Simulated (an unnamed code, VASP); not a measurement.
Bi in VASP and in the unnamed code

Contents of POSCAR:

```
Bi
1.0
    4.2023704902      2.4262397338      7.1667317192
   -4.2023704902      2.4262397338      7.1667317192
    0.0000000000     -4.8524794674      7.1667317192
Bi
12
Direct
    0.0101900000      0.6536100000      0.0101900000
    0.0101900000      0.0101900000      0.6536100000
    0.6536100000      0.0101900000      0.0101900000
    0.9898100000      0.3463900000      0.9898100000
    0.3463900000      0.9898100000      0.9898100000
    0.9898100000      0.9898100000      0.3463900000
    0.2211800000      0.6306000000      0.2211800000
    0.2211800000      0.2211800000      0.6306000000
    0.6306000000      0.2211800000      0.2211800000
    0.7788200000      0.3694000000      0.7788200000
    0.3694000000      0.7788200000      0.7788200000
    0.7788200000      0.7788200000      0.3694000000
```

File INCAR.step1:

```
SYSTEM = Bi
  PREC = Accurate
  ENCUT = 520
  ISMEAR = 0
  SIGMA = 0.1
  LREAL = .FALSE.
  LASPH = .TRUE.
  NELM = 80
  NBANDS = 102
  GGA = PE
  ALGO = Normal
  EDIFF = 1E-4
  LWAVE = .TRUE.
  LCHARG = .FALSE.
```

INCAR.step2

```
SYSTEM = Bi
  PREC = Accurate
  ENCUT = 520
  EDIFF = 1E-6
  ISMEAR = 0
  SIGMA = 0.1
  LREAL = .FALSE.
  LASPH = .TRUE.
  NELM = 80
  ALGO = Normal
  ISIF = 2
  LWAVE = .FALSE.
  LCHARG = .FALSE.
  METAGGA = R2SCAN
  LMIXTAU = .TRUE.
  NBANDS = 102
  ISTART = 1
```

The input KPOINTS:

```
Automatic mesh
0
G
  3 3 3
  0 0 0
```

Input for the unnamed code:

```yaml
crystal:
  lattice:
    - [4.2023704902, 2.4262397338, 7.1667317192]
    - [-4.2023704902, 2.4262397338, 7.1667317192]
    - [0.0, -4.8524794674, 7.1667317192]
  atoms:
    - { symbol: Bi, position: [0.01019, 0.65361, 0.01019] }
    - { symbol: Bi, position: [0.01019, 0.01019, 0.65361] }
    - { symbol: Bi, position: [0.65361, 0.01019, 0.01019] }
    - { symbol: Bi, position: [0.98981, 0.34639, 0.98981] }
    - { symbol: Bi, position: [0.34639, 0.98981, 0.98981] }
    - { symbol: Bi, position: [0.98981, 0.98981, 0.34639] }
    - { symbol: Bi, position: [0.22118, 0.6306, 0.22118] }
    - { symbol: Bi, position: [0.22118, 0.22118, 0.6306] }
    - { symbol: Bi, position: [0.6306, 0.22118, 0.22118] }
    - { symbol: Bi, position: [0.77882, 0.3694, 0.77882] }
    - { symbol: Bi, position: [0.3694, 0.77882, 0.77882] }
    - { symbol: Bi, position: [0.77882, 0.77882, 0.3694] }
basis:
  ecutwfc: 500
kpoints:
  mp_grid: { grid: [3, 3, 3] }
hamiltonian:
  xc: r2scan
scf:
  occupations: { method: gaussian, width: 0.1 }
  lower_state_search: "off"
output:
  forces: true
  stress: true
  eigenvalues: true
```

Alike in both runs: task single point; functional r2SCAN; k mesh 3 × 3 × 3; occupations gaussian, width 0.1 eV; no spin polarisation.

|  | VASP | unnamed code |
| --- | --- | --- |
| version | VASP 6.6.1 | unnamed code |
| potentials or method | VASP PAW PBE potentials, release 64 (Bi_d) | scalar-relativistic, plane waves, PAW |
| plane-wave cutoff (eV) | 520 | 500 |
| valence electrons in the cell | 180 | 180 |

```tsv
	VASP	unnamed code	unnamed code less VASP
gap on the k mesh at the Fermi level (eV)	none	none	-
pressure (GPa)	12.1	12.1	0.00
traceless stress, the component that is largest in VASP (GPa)	2.16	2.15	-0.006
rms of the force components (eV/Å)	1.028	1.020	-0.0085
```

VASP's potentials were made for PBE, not for r2SCAN. Atom by atom the forces differ by 0.010 eV/Å (rms over components). A gap of «none» marks a metal or a gap that the smearing closes.

Neither program's run includes spin-orbit coupling.
